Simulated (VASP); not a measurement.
Wanted: the native input for a VASP 6.6.1 run.

* Task: single point
* Functional: PBE
* Dispersion: D3(BJ)
* Potentials or basis: VASP PAW PBE potentials, release 64 (Ge_d)
* Cutoff: 520 eV
* k mesh: 9 × 9 × 1
* Occupations: gaussian, width 0.1 eV
* Spin: no spin polarisation
* Dipole correction: yes
* Further INCAR settings: ALGO = Normal; EDIFF = 1e-07; NBANDS = 36

The structure of Ge lies in POSCAR:

```
Ge
1.0
    4.0226895355      0.0000000000      0.0000000000
   -2.0113447678      3.4837513293      0.0000000000
    0.0000000000      0.0000000000     18.8685220287
Ge
4
Direct
    0.3333333333      0.6666666667      0.2747571329
    0.6666666667      0.3333333333      0.2384924475
    0.4444444444      1.2222222222      0.5362646853
    0.7777777778      0.8888888889      0.5000000000
```

This cell differs from its parent crystal: layers slid over each other.

One way to write it, as run:

INCAR

```
PREC     = Accurate       # precision mode
ENCUT    = 520            # plane-wave cutoff, eV
EDIFF    = 1E-7           # SCF threshold, eV
ISMEAR   = 0              # smearing method
SIGMA    = 0.1            # smearing width, eV
LREAL    = F              # projectors in reciprocal space
LASPH    = T              # aspherical terms in the spheres
NELM     = 100            # most SCF steps
ALGO     = Normal         # electronic algorithm
ISIF     = 2              # what is computed and relaxed
LWAVE    = F              # write WAVECAR
LCHARG   = F              # write CHGCAR
LDIPOL   = T            
IDIPOL   = 3            
DIPOL    = 0.5 0.5 0.387
GGA      = PE             # functional
IVDW     = 12             # dispersion correction
NBANDS   = 36             # bands
```

KPOINTS

```
Automatic mesh
0
Gamma
  9 9 1
```

Potentials or basis: VASP PAW PBE potentials, release 64 (Ge_d).

Run with:

```bash
$ cat potpaw_PBE.64/Ge_d/POTCAR > POTCAR
$ mpirun -np 1 vasp_std > vasp.out
```

It gave:

```yaml
Largest_force: 0.114 eV/Å
Band_gap_on_the_k_mesh: 0.13 eV
Dispersion_energy_per_atom: -0.190 eV
```

Caveat: the cell differs from its parent crystal (layers slid over each other).

Wall time 4.1 min on 1 thread of Intel(R) Xeon(R) 6975P-C (Granite Rapids), on a shared host, peak memory 0.44 GiB.
